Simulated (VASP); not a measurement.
# Zr2N (Pnnm) in VASP: single point with PBEsol

Aim: the single point of Zr2N with PBEsol.

Everything below comes from runs of VASP 6.6.1. Logs are shortened: lines on timing, memory, paths and dates and some standing lists are left out, and cuts for length are marked.

**1. The cell of the first run**

The structure is orthorhombic, space group Pnnm (No. 58). The conventional cell has a = 5.209 Å, b = 5.531 Å, c = 3.273 Å, α = 90.00°, β = 90.00°, γ = 90.00°. Zr (site symmetry m) has 3 N at 2.25 Å and 11 Zr at 3.10 to 3.27 Å within 3.3 Å. N (site symmetry 2/m) has 6 Zr at 2.25 Å within 3.0 Å.

**2. Single point, PBEsol (strain -0.0300 x Voigt [1, -1, 0, 0, 0, 0])**

Input file INCAR:

```
SYSTEM = Zr2N
PREC = Accurate
ENCUT = 520
EDIFF = 1E-6
ISMEAR = 0
SIGMA = 0.15
LREAL = .False.
LASPH = .True.
NELM = 100
ALGO = Normal
ISIF = 2
LWAVE = .False.
LCHARG = .False.
GGA = PS
NBANDS = 38
```

Input file KPOINTS:

```
Automatic mesh
0
Gamma
  10 10 14
  0 0 0
```

Input file POSCAR:

```
Zr2N
1.0
    5.2089473060      0.0000000000      0.0000000000
    0.0000000000      5.5311502322      0.0000000000
    0.0000000000      0.0000000000      3.2726229568
Zr N
4 2
Direct
    0.2962523428      0.2962523428      0.0000000000
    0.7037476572      0.7037476572      0.0000000000
    0.7962523428      0.2037476572      0.5000000000
    0.2037476572      0.7962523428      0.5000000000
    0.0000000000      0.0000000000      0.0000000000
    0.5000000000      0.5000000000      0.5000000000
```

Potentials or basis: VASP PAW PBE potentials, release 64 (Zr_sv, N).

Run with:

```bash
$ cat potpaw_PBE.64/Zr_sv/POTCAR potpaw_PBE.64/N/POTCAR > POTCAR
$ mpirun -np 1 vasp_std > vasp.out
```

OUTCAR:

```text
SYSTEM = Zr2N
   PREC = Accurate
   ENCUT = 520
   EDIFF = 1E-6
   ISMEAR = 0
   LREAL = .False.
   LASPH = .True.
   NELM = 100
   ISIF = 2
   GGA = PS

 ion  position               nearest neighbor table
   1  0.296  0.296  0.000-   5 2.25   6 2.25   6 2.25   2 3.10   3 3.12   3 3.12   3 3.12   3 3.12
                             4 3.25   4 3.25   4 3.25   4 3.25   2 3.82
   2  0.704  0.704  0.000-   5 2.25   6 2.25   6 2.25   1 3.10   4 3.12   4 3.12   4 3.12   4 3.12
                             3 3.25   3 3.25   3 3.25   3 3.25   1 3.82
   3  0.796  0.204  0.500-   6 2.25   5 2.25   5 2.25   4 3.10   1 3.12   1 3.12   1 3.12   1 3.12
                             2 3.25   2 3.25   2 3.25   2 3.25   4 3.82
   4  0.204  0.796  0.500-   6 2.25   5 2.25   5 2.25   3 3.10   2 3.12   2 3.12   2 3.12   2 3.12
                             1 3.25   1 3.25   1 3.25   1 3.25   3 3.82
   5  0.000  0.000  0.000-   1 2.25   2 2.25   3 2.25   4 2.25   3 2.25   4 2.25
   6  0.500  0.500  0.500-   3 2.25   4 2.25   1 2.25   2 2.25   1 2.25   2 2.25

  LATTYP: Found a simple orthorhombic cell.
 ALAT       =     3.2726229568
 B/A-ratio  =     1.5916735214
 C/A-ratio  =     1.6901275537

  Lattice vectors:

 A1 = (   0.0000000000,   0.0000000000,   3.2726229568)
 A2 = (   5.2089473060,   0.0000000000,   0.0000000000)
 A3 = (   0.0000000000,   5.5311502322,   0.0000000000)

Analysis of symmetry for initial positions (statically):
=====================================================================
 Subroutine PRICEL returns:
 Original cell was already a primitive cell.

 Routine SETGRP: Setting up the symmetry group for a
 simple orthorhombic supercell.

 Subroutine GETGRP returns: Found  8 space group operations
 (whereof  4 operations were pure point group operations)
 out of a pool of  8 trial point group operations.

The static configuration has the point symmetry C_2h.
 The point group associated with its full space group is D_2h.

Analysis of symmetry for dynamics (positions and initial velocities):
=====================================================================
 Subroutine PRICEL returns:
 Original cell was already a primitive cell.

 Routine SETGRP: Setting up the symmetry group for a
 simple orthorhombic supercell.

 Subroutine GETGRP returns: Found  8 space group operations
 (whereof  4 operations were pure point group operations)
 out of a pool of  8 trial point group operations.

The dynamic configuration has the point symmetry C_2h.
 The point group associated with its full space group is D_2h.

 Subroutine INISYM returns: Found  8 space group operations
 (whereof  4 operations are pure point group operations),
 and found     1 'primitive' translations

----------------------------------------------------------------------------------------

                                     Primitive cell

  volume of cell :      94.2891

  direct lattice vectors                    reciprocal lattice vectors
     5.208947306  0.000000000  0.000000000     0.191977369  0.000000000  0.000000000
     0.000000000  5.531150232  0.000000000     0.000000000  0.180794221  0.000000000
     0.000000000  0.000000000  3.272622957     0.000000000  0.000000000  0.305565295

  length of vectors
     5.208947306  5.531150232  3.272622957     0.191977369  0.180794221  0.305565295

  position of ions in fractional coordinates (direct lattice)
     0.296252343  0.296252343  0.000000000
     0.703747657  0.703747657  0.000000000
     0.796252343  0.203747657  0.500000000
     0.203747657  0.796252343  0.500000000
     0.000000000  0.000000000  0.000000000
     0.500000000  0.500000000  0.500000000

  ion indices of the primitive-cell ions
   primitive index   ion index
                 1           1
                 2           2
                 3           3
                 4           4
                 5           5
                 6           6

----------------------------------------------------------------------------------------

 KPOINTS: Automatic mesh

Automatic generation of k-mesh.
 Grid dimensions read from file:
 generate k-points for:   10   10   14

 Generating k-lattice:

  Cartesian coordinates                     Fractional coordinates (reciprocal lattice)
     0.019197737  0.000000000  0.000000000     0.100000000  0.000000000  0.000000000
     0.000000000  0.018079422  0.000000000     0.000000000  0.100000000  0.000000000
     0.000000000  0.000000000  0.021826093     0.000000000  0.000000000  0.071428571

  Length of vectors
     0.019197737  0.018079422  0.021826093

  Shift w.r.t. Gamma in fractional coordinates (k-lattice)
     0.000000000  0.000000000  0.000000000

 Subroutine IBZKPT returns following result:
 ===========================================

 Found    288 irreducible k-points:

 Following reciprocal coordinates:
            Coordinates               Weight
  0.000000  0.000000  0.000000      1.000000
  0.100000  0.000000  0.000000      2.000000
  0.200000  0.000000  0.000000      2.000000
  0.300000  0.000000  0.000000      2.000000
  0.400000  0.000000  0.000000      2.000000
  0.500000  0.000000  0.000000      1.000000
[... 16 lines left out ...]
  0.400000  0.300000  0.000000      4.000000
  0.500000  0.300000  0.000000      2.000000
 [... further k-points ...]
   k-points           NKPTS =    288   k-points in BZ     NKDIM =    288   number of bands    NBANDS=     38
   number of dos      NEDOS =    301   number of ions     NIONS =      6
   total plane-waves  NPLWV =  40320
   dimension x,y,z NGX =    40 NGY =   42 NGZ =   24
   dimension x,y,z NGXF=    80 NGYF=   84 NGZF=   48
   ions per type =               4   2
   NGX,Y,Z   is equivalent  to a cutoff of  12.77, 12.62, 12.19 a.u.
   NGXF,Y,Z  is equivalent  to a cutoff of  25.53, 25.25, 24.38 a.u.
 SYSTEM =  Zr2N
   PREC   = accura    normal or accurate (medium, high low for compatibility)
   ISTART =      0    job   : 0-new  1-cont  2-samecut
   ICHARG =      2    charge: 1-file 2-atom 10-const
   ISPIN  =      1    spin polarized calculation?
   LNONCOLLINEAR =      F non collinear calculations
   LSORBIT =      F    spin-orbit coupling
   LASPH  =      T    aspherical Exc in radial PAW
   ENCUT  =  520.0 eV  38.22 Ry    6.18 a.u.   9.69 10.28  6.08*2*pi/ulx,y,z
   NELM   =    100;   NELMIN=  2; NELMDL= -5     # of ELM steps
   EDIFF  = 0.1E-05   stopping-criterion for ELM
   LREAL  =      F    real-space projection
   EDIFFG = 0.1E-04   stopping-criterion for IOM
   NSW    =      0    number of steps for IOM
   IBRION =     -1    ionic relax: 0-MD 1-quasi-New 2-CG
   NFREE  =      0    steps in history (QN), initial steepest desc. (CG)
   ISIF   =      2    stress and relaxation
   ISYM   =      2    0-nonsym 1-usesym 2-fastsym
   POTIM  = 0.5000    time-step for ionic-motion
   TEBEG  =    0.0;   TEEND  =   0.0 temperature during run
   PSTRESS=    0.0 pullay stress
   NELECT =      58.0000    total number of electrons
   NUPDOWN=      -1.0000    fix difference up-down
   EMIN   =  10.00;   EMAX   =-10.00  energy-range for DOS
   EFERMI =   0.00;   METHOD = LEGACY
   ISMEAR =     0;   SIGMA  =   0.15  broadening in eV -4-tet -1-fermi 0-gaus
   EFERMI_NEDOS =   21; number of points for ismear=-14 and -15
   IALGO  =     38    algorithm
   IMIX   =      4    mixing-type and parameters
     AMIX     =   0.40;   BMIX     =  1.00
     AMIX_MAG =   1.60;   BMIX_MAG =  1.00
  volume/ion in A,a.u.               =      15.71       106.05
  Fermi-wavevector in a.u.,A,eV,Ry     =   1.392292  2.631051 26.374585  1.938477
  Thomas-Fermi vector in A             =   2.516049
   LORBIT       =      0    0 simple, 1 ext, 2 COOP (PROOUT), +10 PAW based schemes
   GGA     = PS    functional components
   LHFCALC =     F    Hartree Fock is set to
   AEXX    =    0.0000 exact exchange contribution
   IVDW    =     0    specifies the selected vdW correction
   LEPSILON=     F    determine dielectric tensor
   LRPA    =     F    only Hartree local field effects (RPA)
 non-spin polarized calculation
 Gauss-broadening in eV      SIGMA  =   0.15
  energy-cutoff  :      520.00
  volume of cell :       94.29
 maximum number of plane-waves:      2565
 NGX is ok and might be reduce to    40

 number of electron      57.9999999 magnetization

 Free energy of the ion-electron system (eV)
  ---------------------------------------------------
  ext. energy  EPLUGINS =         0.00000000
  ---------------------------------------------------
  free energy    TOTEN  =       -61.73449148 eV

  energy without entropy =      -61.70124714  energy(sigma->0) =      -61.71786931

 E-fermi :   9.8754     XC(G=0): -11.9641

 val. band max:        9.8728467545   @ k =   0.1000   0.2000   0.0000
 cond. band min:       9.8778713350   @ k =   0.2000   0.1000   0.2143
 fundamental gap:      0.0050245806
 Fermi energy:         9.8754153713

 k-point     1 :       0.0000    0.0000    0.0000
  band No.  band energies     occupation
      1     -38.6552      2.00000
      2     -38.5216      2.00000
      3     -38.4697      2.00000
      4     -38.4277      2.00000
      5     -17.6826      2.00000
      6     -17.0352      2.00000
[... 30 lines left out ...]
     37      12.9210      0.00000
     38      13.0722      0.00000

 k-point     2 :       0.1000    0.0000    0.0000
  band No.  band energies     occupation
      1     -38.6511      2.00000
      2     -38.5190      2.00000
      3     -38.4753      2.00000
      4     -38.4292      2.00000
      5     -17.6621      2.00000
      6     -17.0513      2.00000
[... 30 lines left out ...]
     37      12.7920      0.00000
     38      13.2293      0.00000
[... 859 lines left out ...]
     37      12.8554      0.00000
     38      13.4339      0.00000

 k-point    24 :       0.5000    0.3000    0.0000
  band No.  band energies     occupation
      1     -38.5518      2.00000
      2     -38.5518      2.00000
      3     -38.4868      2.00000
      4     -38.4868      2.00000
      5     -17.1900      2.00000
      6     -17.1900      2.00000
[... 30 lines left out ...]
     37      12.9699      0.00000
     38      12.9699      0.00000

 [... further k-points ...]

------------------------ aborting loop because EDIFF is reached ----------------------------------------

  FORCE on cell =-STRESS in cart. coord.  units (eV):
  Direction    XX          YY          ZZ          XY          YZ          ZX
  --------------------------------------------------------------------------------------
  -------------------------------------------------------------------------------------
  Total        3.2751464     -2.8102496      0.2446156      0.0000000      0.0000000      0.0000000
  in kB       55.6518885    -47.7522768      4.1565537      0.0000000      0.0000000      0.0000000
  external PRESSURE =       4.0187218 kB  Pullay stress =       0.0000000 kB

 VOLUME and BASIS-vectors are now :
 -----------------------------------------------------------------------------
  energy-cutoff  :      520.00
  volume of cell :       94.29
      direct lattice vectors                 reciprocal lattice vectors
     5.208947306  0.000000000  0.000000000     0.191977369  0.000000000  0.000000000
     0.000000000  5.531150232  0.000000000     0.000000000  0.180794221  0.000000000
     0.000000000  0.000000000  3.272622957     0.000000000  0.000000000  0.305565295

 POSITION                                       TOTAL-FORCE (eV/Angst)
 -----------------------------------------------------------------------------------
      1.54316      1.63862      0.00000        -0.141275      0.110649      0.000000
      3.66578      3.89253      0.00000         0.141275     -0.110649     -0.000000
      4.14764      1.12696      1.63631        -0.141275     -0.110649      0.000000
      1.06131      4.40419      1.63631         0.141275      0.110649      0.000000
      0.00000      0.00000      0.00000         0.000000      0.000000      0.000000
      2.60447      2.76558      1.63631         0.000000      0.000000      0.000000
 -----------------------------------------------------------------------------------
    total drift:                               -0.000000      0.000000     -0.000000

  FREE ENERGIE OF THE ION-ELECTRON SYSTEM (eV)
  ---------------------------------------------------
  free  energy   TOTEN  =       -61.7344914770 eV

  energy  without entropy=      -61.7012471377  energy(sigma->0) =      -61.71786931
```

It took 16 min on 1 thread of AMD EPYC 7R43 (Zen 3), shared host; peak memory 0.74 GiB.

Results:

| Item | Value |
| --- | --- |
| Free energy | -61.7345 eV |
| Pressure | 0.4 GPa |
| Largest force | 0.179 eV/Å |
| Band gap on the k mesh | zero (bands 29 and 30 overlap by 2.59 eV) |

Forces on the atoms (eV/Å):
```
Zr  -0.141  0.111  0.000
Zr   0.141 -0.111  0.000
Zr  -0.141 -0.111  0.000
Zr   0.141  0.111  0.000
N    0.000  0.000  0.000
N    0.000  0.000  0.000
```

Stress tensor (GPa, compression positive):
```
 5.57  0.00  0.00
 0.00 -4.78  0.00
 0.00  0.00  0.42
```

Caveat: the cell differs from its parent crystal (strain -0.0300 x Voigt [1, -1, 0, 0, 0, 0]); the stress differs along the axes, from -5 to 6 GPa; the PAW data sets were made with another functional, which shifts forces and pressure a little.
